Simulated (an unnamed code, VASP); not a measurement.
## TiTe2: VASP beside the unnamed code

POSCAR

```
TiTe2
1.0
    3.7673810846      0.0000000000      0.0000000000
   -1.8836905423      3.2626477250      0.0000000000
    0.0000000000      0.0000000000     31.5739865632
Ti Te
1 2
Direct
    0.3333333333      0.6666666667      0.2850447783
    0.6666666667      0.3333333333      0.3408505278
    0.6666666667      0.3333333333      0.2292390288
```

INCAR.step1

```
ALGO = Normal
DIPOL = 0.5 0.5 0.285
EDIFF = 1E-5
ENCUT = 520
GGA = PE
IDIPOL = 3
ISIF = 2
ISMEAR = 0
LASPH = T
LCHARG = F
LDIPOL = T
LREAL = F
LWAVE = T
NBANDS = 19
NELM = 60
PREC = Accurate
SIGMA = 0.01
```

Contents of INCAR.step2:

```
AEXX = 0.25
ALGO = Normal
DIPOL = 0.5 0.5 0.285
EDIFF = 1E-6
ENCUT = 520
IDIPOL = 3
ISIF = 2
ISMEAR = 0
ISTART = 1
LASPH = T
LCHARG = F
LDIPOL = T
LHFCALC = T
LMIXTAU = T
LREAL = F
LWAVE = F
METAGGA = R2SCAN
NBANDS = 19
NELM = 60
PREC = Accurate
PRECFOCK = Normal
SIGMA = 0.01
```

The input KPOINTS:

```
k-points
0
Gamma
  6 6 1
```

Input for the unnamed code:

```yaml
crystal:
  lattice:
    - [3.7673810846, 0.0, 0.0]
    - [-1.8836905423, 3.262647725, 0.0]
    - [0.0, 0.0, 31.5739865632]
  atoms:
    - { symbol: Ti, position: [0.3333333333, 0.6666666667, 0.2850447783] }
    - { symbol: Te, position: [0.6666666667, 0.3333333333, 0.3408505278] }
    - { symbol: Te, position: [0.6666666667, 0.3333333333, 0.2292390288] }
  periodic: [true, true, false]
kpoints:
  mp_grid: { grid: [6, 6, 1] }
  band_path:
    path:
      - [0.0, 0.0, 0.0]
      - [0.5, 0.0, 0.0]
      - [0.3333333333, 0.3333333333, 0.0]
      - [0.0, 0.421875, 0.0]
    npoints: 1
hamiltonian:
  xc: r2scan0
scf:
  occupations: { method: fixed }
  n_extra_bands: 4
output:
  forces: true
  stress: true
  eigenvalues: true
```

Alike in both runs: task single point; functional r2SCAN0; k mesh 6 × 6 × 1; no spin polarisation.

```csv
,VASP,unnamed code
version,VASP 6.6.1,unnamed code
potentials or method,"VASP PAW PBE potentials, release 64 (Ti_sv, Te)","plane waves, PAW"
plane-wave cutoff (eV),520,500
occupations,"gaussian, width 0.01 eV",fixed
valence electrons in the cell,24,44
```

|  | VASP | unnamed code | unnamed code less VASP |
| --- | --- | --- | --- |
| gap on the k mesh at the Fermi level (eV) | 1.99 | 1.97 | -0.021 |
| rms of the force components (eV/Å) | 0.171 | 0.166 | -0.0050 |

VASP's potentials were made for PBE, not for r2SCAN0. Atom by atom the forces differ by 0.005 eV/Å (rms over components). VASP's potentials hold 24 valence electrons a cell and the unnamed code's 44, so a difference there can come from the potentials and not from the codes. The unnamed code's warnings: metallic iterate, stress exchange threshold loose, stress scf threshold loose.

Spin-orbit coupling is off throughout.

How long it took:

- unnamed code: 68 s of wall time on 1 NVIDIA H100 GPU, with 2 threads of an AMD EPYC 7R13 (Zen 3).

Each time is that of a single run on a shared host, so it is rough. A time includes anything else that the run computed. The unnamed code was a development build.
